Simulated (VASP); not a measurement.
# HfS2 in VASP: a series of runs, part 2 of 2

VASP 6.6.1.

## (4) Single point, PBE+D3(BJ) (layers slid over each other)

Input file INCAR:

```
SYSTEM = HfS2
PREC = Accurate
ENCUT = 400
EDIFF = 1E-6
ISMEAR = 0
SIGMA = 0.05
LREAL = .FALSE.
LASPH = .TRUE.
NELM = 120
ALGO = Normal
ISIF = 2
LWAVE = .FALSE.
LCHARG = .FALSE.
LDIPOL = .TRUE.
IDIPOL = 3
DIPOL = 0.5 0.5 0.398
GGA = PE
IVDW = 12
NBANDS = 31
GGA_COMPAT = .FALSE.
NELMDL = -8
```

Input file KPOINTS:

```
Automatic mesh
0
G
  9 9 1
  0 0 0
```

Input file POSCAR:

```
HfS2
1.0
    3.6184391131      0.0000000000      0.0000000000
   -1.8092195565      3.1336601940      0.0000000000
    0.0000000000      0.0000000000     23.3221817532
Hf S
2 4
Direct
    0.0000000000      0.0000000000      0.2553597044
    0.3333333333     -0.3333333333      0.5405427523
    0.3333333333      0.6666666667      0.3177700506
    0.6666666667      0.3333333333      0.1929493582
    0.6666666667      0.3333333333      0.6029530986
    1.0000000000      0.0000000000      0.4781324061
```

Command:

```
$ cat potpaw_PBE.64/Hf_pv/POTCAR potpaw_PBE.64/S/POTCAR > POTCAR
$ mpirun -np 1 vasp_std > vasp.out
```

Run time: 1.9 min. Hardware: 1 thread of Intel Xeon (Emerald Rapids), shared host; peak memory 0.3 GiB.

Results (log left out):

- Free energy: -47.3900 eV
- Largest force: 0.073 eV/Å
- Band gap on the k mesh: 1.19 eV (least direct gap 2.07 eV)
- Dispersion energy per atom: -0.258 eV

Forces on the atoms (eV/Å):
```
Hf   0.000  0.000  0.040
Hf   0.000  0.000 -0.040
S    0.000  0.000 -0.006
S    0.000  0.000  0.073
S    0.000  0.000 -0.073
S    0.000  0.000  0.006
```

Levels at points of the mesh, in eV from the valence-band top:
```tsv
k point	band 20	band 21	band 22	band 23	band 24	band 25
(0.00, 0.00, 0.00)	-0.02	0.00	0.00	2.07	2.07	2.07
```

Caveat: the cell differs from its parent crystal (layers slid over each other); spin-orbit coupling is left out, which moves the levels of the heavy elements.

## (5) Single point, PBE+D3(BJ)

Input file INCAR:

```
SYSTEM = HfS2
ALGO = Normal
DIPOL = 0.5 0.5 0.381
EDIFF = 1E-6
ENCUT = 400
GGA = PE
GGA_COMPAT = .False.
IDIPOL = 3
ISIF = 2
ISMEAR = 0
IVDW = 12
LASPH = .True.
LCHARG = .False.
LDIPOL = .True.
LREAL = .False.
LWAVE = .False.
NBANDS = 31
NELM = 120
NELMDL = -8
PREC = Accurate
SIGMA = 0.05
```

Input file KPOINTS:

```
k-points
0
Gamma
  9 9 1
  0 0 0
```

Input file POSCAR:

```
HfS2
1.0
    3.6184391131      0.0000000000      0.0000000000
   -1.8092195565      3.1336601940      0.0000000000
    0.0000000000      0.0000000000     23.3221817532
Hf S
2 4
Direct
    0.0000000000      0.0000000000      0.2553597044
   -0.3333333333      0.3333333333      0.5062406442
    0.3333333333      0.6666666667      0.3177700506
    0.6666666667      0.3333333333      0.1929493582
    0.0000000000      1.0000000000      0.5686509904
    0.3333333333      0.6666666667      0.4438302980
```

Potentials or basis: VASP PAW PBE potentials, release 64 (Hf_pv, S).

Command:

```
$ cat potpaw_PBE.64/Hf_pv/POTCAR potpaw_PBE.64/S/POTCAR > POTCAR
$ mpirun -np 1 vasp_std > vasp.out
```

OUTCAR:

```text
SYSTEM = HfS2
   EDIFF = 1E-6
   ENCUT = 400
   GGA = PE
   ISIF = 2
   ISMEAR = 0
   IVDW = 12
   LASPH = .True.
   LREAL = .False.
   NELM = 120
   NELMDL = -8
   PREC = Accurate
 IVDW          = 12

 ion  position               nearest neighbor table
   1  0.000  0.000  0.255-   3 2.55   4 2.55   3 2.55   4 2.55   4 2.55   3 2.55
   2  0.667  0.333  0.506-   5 2.55   6 2.55   6 2.55   5 2.55   5 2.55   6 2.55
   3  0.333  0.667  0.318-   1 2.55   1 2.55   1 2.55
   4  0.667  0.333  0.193-   1 2.55   1 2.55   1 2.55
   5  0.000  0.000  0.569-   2 2.55   2 2.55   2 2.55
   6  0.333  0.667  0.444-   2 2.55   2 2.55   2 2.55

  LATTYP: Found a hexagonal cell.
 ALAT       =     3.6184391131
 C/A-ratio  =     6.4453707867

  Lattice vectors:

 A1 = (   3.6184391131,   0.0000000000,   0.0000000000)
 A2 = (  -1.8092195565,   3.1336601940,   0.0000000000)
 A3 = (   0.0000000000,   0.0000000000,  23.3221817532)

Analysis of symmetry for initial positions (statically):
=====================================================================
 Subroutine PRICEL returns:
 Original cell was already a primitive cell.

[... 179 lines left out ...]
  band No.  band energies     occupation
      1     -32.1556      2.00000
      2     -32.1554      2.00000
      3     -32.0407      2.00000
      4     -32.0407      2.00000
      5     -32.0407      2.00000
      6     -32.0407      2.00000
[... 397 lines left out ...]
     30       4.3007      0.00000
     31       4.4175      0.00000

------------------------ aborting loop because EDIFF is reached ----------------------------------------

 vacuum level on the upper side and lower side of the slab       (xc-potential included)        -0.110        -0.111

 Edisp (eV)   -1.66697

 E8    (eV) :    -0.7400

  FORCE on cell =-STRESS in cart. coord.  units (eV):
  Direction    XX          YY          ZZ          XY          YZ          ZX
  --------------------------------------------------------------------------------------
  -------------------------------------------------------------------------------------
  Total      -0.96535    -0.96535     0.78237    -0.00000     0.00000     0.00000
  in kB      -5.84863    -5.84863     4.74000    -0.00000     0.00000     0.00000
  external pressure =       -2.32 kB  Pullay stress =        0.00 kB

 VOLUME and BASIS-vectors are now :
 -----------------------------------------------------------------------------
  energy-cutoff  :      400.00
  volume of cell :      264.45
      direct lattice vectors                 reciprocal lattice vectors
     3.618439113  0.000000000  0.000000000     0.276362257  0.159557823  0.000000000
    -1.809219556  3.133660194  0.000000000     0.000000000  0.319115647  0.000000000
     0.000000000  0.000000000 23.322181753     0.000000000  0.000000000  0.042877635

 POSITION                                       TOTAL-FORCE (eV/Angst)
 -----------------------------------------------------------------------------------
      0.00000      0.00000      5.95555        -0.000000      0.000000      0.003271
      1.80922      1.04455     11.80664         0.000000      0.000000     -0.003271
     -0.00000      2.08911      7.41109        -0.000000      0.000000     -0.527694
      1.80922      1.04455      4.50000        -0.000000     -0.000000      0.077711
      0.00000      0.00000     13.26218        -0.000000      0.000000     -0.077711
     -0.00000      2.08911     10.35109         0.000000      0.000000      0.527694
 -----------------------------------------------------------------------------------
    total drift:                                0.000000     -0.000000     -0.000118

  FREE ENERGIE OF THE ION-ELECTRON SYSTEM (eV)
  ---------------------------------------------------
  free  energy   TOTEN  =       -47.3124588763 eV

  energy  without entropy=      -47.3124588763  energy(sigma->0) =      -47.31245888

 vacuum level on the upper side and lower side of the slab         4.783         4.782
```

OSZICAR:

```text
N       E                     dE             d eps       ncg     rms          rms(c)
DAV:   1     0.229768038233E+03    0.22977E+03   -0.18050E+04   880   0.946E+02
DAV:   2    -0.258289436066E+02   -0.25560E+03   -0.24771E+03   967   0.232E+02
DAV:   3    -0.485565312782E+02   -0.22728E+02   -0.22486E+02   920   0.634E+01
[... 19 lines left out ...]
DAV:  23    -0.456454735075E+02   -0.17637E-04   -0.10797E-06   753   0.271E-03    0.137E-03
DAV:  24    -0.456454806380E+02   -0.71305E-05   -0.32457E-07   664   0.157E-03    0.338E-04
DAV:  25    -0.456454824322E+02   -0.17941E-05   -0.67485E-08   624   0.814E-04    0.257E-04
DAV:  26    -0.456454841171E+02   -0.16849E-05   -0.14004E-07   650   0.733E-04    0.928E-05
DAV:  27    -0.456454843053E+02   -0.18819E-06   -0.14129E-08   603   0.347E-04
   1 F= -.47312459E+02 E0= -.47312459E+02  d E =-.144289E-17
```

Wall time 1.9 min (1 thread of Intel Xeon 8481C, shared host); peak memory 0.3 GiB.

Results:

```yaml
Free_energy: -47.3125 eV
Largest_force: 0.528 eV/Å
Band_gap_on_the_k_mesh: 1.03 eV (least direct gap 1.67 eV)
Dispersion_energy_per_atom: -0.278 eV
```

Forces in eV/Å, atoms in the order of the input:
```
Hf   0.000  0.000  0.003
Hf   0.000  0.000 -0.003
S    0.000  0.000 -0.528
S    0.000  0.000  0.078
S    0.000  0.000 -0.078
S    0.000  0.000  0.528
```

Levels at points of the mesh, in eV from the valence-band top:
| k point | band 20 | band 21 | band 22 | band 23 | band 24 | band 25 |
| --- | --- | --- | --- | --- | --- | --- |
| (0.00, 0.00, 0.00) | -0.21 | -0.04 | -0.04 | 2.00 | 2.00 | 2.00 |

Caveat: spin-orbit coupling is left out, which moves the levels of the heavy elements.

## (6) Single point, PBE+D3(BJ) (layers slid over each other)

Input file INCAR:

```
SYSTEM = HfS2
  PREC = Accurate
  ENCUT = 400
  EDIFF = 1E-6
  ISMEAR = 0
  SIGMA = 0.05
  LREAL = .False.
  LASPH = .True.
  NELM = 120
  ALGO = Normal
  ISIF = 2
  LWAVE = .False.
  LCHARG = .True.
  LDIPOL = .True.
  IDIPOL = 3
  DIPOL = 0.5 0.5 0.387
  GGA = PE
  IVDW = 12
  LELF = .True.
  LVHAR = .True.
  LVACPOTAV = .True.
  NBANDS = 31
  GGA_COMPAT = .False.
  NELMDL = -8
```

Input file KPOINTS:

```
regular mesh
0
Gamma
  9 9 1
  0 0 0
```

Input file POSCAR:

```
HfS2
1.0
    3.6184391131      0.0000000000      0.0000000000
   -1.8092195565      3.1336601940      0.0000000000
    0.0000000000      0.0000000000     23.3221817532
Hf S
2 4
Direct
    0.0000000000      0.0000000000      0.2553597044
    0.0000000000      0.0000000000      0.5178176057
    0.3333333333      0.6666666667      0.3177700506
    0.6666666667      0.3333333333      0.1929493582
    0.3333333333      0.6666666667      0.5802279519
    0.6666666667      0.3333333333      0.4554072594
```

Potentials or basis: VASP PAW PBE potentials, release 64 (Hf_pv, S).

Command:

```
$ cat potpaw_PBE.64/Hf_pv/POTCAR potpaw_PBE.64/S/POTCAR > POTCAR
$ mpirun -np 1 vasp_std > vasp.out
```

Wall time 1.7 min (1 thread of Intel Xeon (Emerald Rapids), shared host); peak memory 0.3 GiB.

The run converged. Its results:

```yaml
Free_energy: -47.4543 eV
Largest_force: 0.074 eV/Å
Band_gap_on_the_k_mesh: 1.19 eV (least direct gap 2.06 eV)
Dispersion_energy_per_atom: -0.271 eV
```

Forces on the atoms (eV/Å):
```
Hf   0.000  0.000  0.048
Hf   0.000  0.000 -0.048
S    0.000  0.000 -0.021
S    0.000  0.000  0.074
S    0.000  0.000 -0.074
S    0.000  0.000  0.021
```

Levels at points of the mesh, in eV from the valence-band top:
| k point | band 18 | band 19 | band 20 | band 21 | band 22 | band 23 | band 24 | band 25 | band 26 | band 27 |
| --- | --- | --- | --- | --- | --- | --- | --- | --- | --- | --- |
| (0.00, 0.00, 0.00) | -0.53 | -0.04 | -0.04 | 0.00 | 0.00 | 2.06 | 2.06 | 2.07 | 2.07 | 2.70 |

Caveat: the cell differs from its parent crystal (layers slid over each other); spin-orbit coupling is left out, which moves the levels of the heavy elements.

## (7) Overview

```tsv
cell	gap on the mesh (eV)	largest force (eV/Å)
as given, atomic positions A	1.13	0.08
as given, atomic positions B	1.15	0.10
as given, atomic positions C	1.19	0.07
as given, atomic positions D	1.03	0.53
as given, atomic positions E	1.19	0.07
```

Alike in all rows: task single point; level PBE+D3(BJ); potentials or basis VASP PAW PBE potentials, release 64 (Hf_pv, S); no spin polarisation; k mesh 9 × 9 × 1; cutoff (eV) 400; smearing gaussian 0.05 eV.

Caveats: spin-orbit coupling is left out, which moves the levels of the heavy elements.

Absolute energies hang on the potentials; compare differences alone.
